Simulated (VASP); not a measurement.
Pb, 1 atom in the cell. It takes space group Fm-3m (No. 225, cubic). Conventional cell: a = 4.934 Å, b = 4.934 Å, c = 4.934 Å, α = 90.00°, β = 90.00°, γ = 90.00°. Within 4.6 Å of Pb (site symmetry m-3m) lie 12 Pb at 3.49 Å. 

* Program: VASP 6.6.1
* Task: single point
* Functional: PBEsol
* Potentials or basis: VASP PAW PBE potentials, release 64 (Pb_d)
* Cutoff: 500 eV
* k mesh: 22 × 22 × 22
* Occupations: gaussian, width 0.1 eV
* Spin: no spin polarisation
* Dipole correction: no
* Further INCAR settings: ALGO = Normal; EDIFF = 1e-06; NBANDS = 13

Potentials or basis: VASP PAW PBE potentials, release 64 (Pb_d).

Command:

```console
$ cat potpaw_PBE.64/Pb_d/POTCAR > POTCAR
$ mpirun -np 1 vasp_std > vasp.out
```

Hardware: 1 thread of Intel Xeon 8259CL, with other jobs on the host.

Problem. How long does it take, and how much memory?

Solution. Run time: 2.9 min on 1 thread of Intel Xeon 8259CL (shared host), peak memory 0.24 GiB. Counts: scf iterations 10, k points 328.
